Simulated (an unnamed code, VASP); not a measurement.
**YHg2 in VASP and in the unnamed code**

File INCAR:

```
SYSTEM = YHg2
PREC = Accurate
ENCUT = 600
EDIFF = 1E-7
ISMEAR = -1
SIGMA = 0.15
LREAL = .False.
LASPH = .True.
NELM = 80
ALGO = Fast
ISIF = 3
LWAVE = .False.
LCHARG = .False.
GGA = CA
IBRION = 2
NSW = 80
EDIFFG = -0.001
```

Contents of KPOINTS:

```
Automatic mesh
0
Gamma
  12 12 12
  0 0 0
```

File POSCAR:

```
YHg2
1.0
    4.7976600706      0.0000000000      0.0000000000
   -2.3988300353      4.1548954999      0.0000000000
    0.0000000000      0.0000000000      3.3354340473
Y Hg
1 2
Direct
    0.0000000000      0.0000000000      0.0000000000
    0.3333333333      0.6666666667      0.5000000000
    0.6666666667      0.3333333333      0.5000000000
```

Input for the unnamed code:

```yaml
crystal:
  lattice:
    - [4.7976600706, 0.0, 0.0]
    - [-2.3988300353, 4.1548954999, 0.0]
    - [0.0, 0.0, 3.3354340473]
  atoms:
    - { symbol: "Y", position: [0.0, 0.0, 0.0] }
    - { symbol: Hg, position: [0.3333333333, 0.6666666667, 0.5] }
    - { symbol: Hg, position: [0.6666666667, 0.3333333333, 0.5] }
basis:
  ecutwfc: 420
kpoints:
  mp_grid: { grid: [12, 12, 12] }
hamiltonian:
  xc: lda
scf:
  occupations: { method: fermi_dirac, width: 0.15 }
output:
  forces: true
  stress: true
  eigenvalues: true
relax:
  adjacent_minimum: "off"
  f_tol: 0.001
  max_steps: 60
  cell: { stress_tol: 0.01 }
```

Alike in both runs: task relaxation of cell and atoms; functional LDA; k mesh 12 × 12 × 12; occupations fermi-dirac, width 0.15 eV; no spin polarisation.

|  | VASP | unnamed code |
| --- | --- | --- |
| version | VASP 6.6.1 | unnamed code |
| potentials or method | VASP PAW LDA potentials, release 64 (Y_sv, Hg) | scalar-relativistic, plane waves, PAW |
| plane-wave cutoff (eV) | 600 | 420 |
| valence electrons in the cell | 35 | 51 |

|  | VASP | unnamed code | unnamed code less VASP |
| --- | --- | --- | --- |
| gap on the k mesh at the Fermi level, each at its own relaxed structure (eV) | none | none | - |
| relaxed volume (Å³/atom) | 22.41 | 22.24 | -0.166 |
| relaxed length of the cell vector where the two differ most in proportion (Å) | 4.811 | 4.790 | -0.0205 |

LDA's correlation is that of Perdew and Zunger in VASP and of Perdew and Wang (1992) in the unnamed code. A gap of «none» marks a metal or a gap that the smearing closes. VASP's potentials hold 35 valence electrons a cell and the unnamed code's 51, so a difference there can come from the potentials and not from the codes.

Spin-orbit coupling is off throughout.

Time and hardware:

|  | VASP | unnamed code |
| --- | --- | --- |
| wall time | not given | 66 s |
| run on | 1 core | 1 thread |
| processor | Intel Xeon 6975P-C (Granite Rapids) | Arm Neoverse V1 |
| launch command | `mpirun -np 1 vasp_std > vasp.out` | `dft run input.yaml --threads 1 --pin off --max-ram 3072MiB --backend cpu --events-out ev --progress --plain --runs-dir out` |

Each run was timed once on a host shared with other jobs, which can slow it. The unnamed code's time covers its whole relaxation, of 5 steps. The unnamed code was a development build. These times show the scale of the cost.
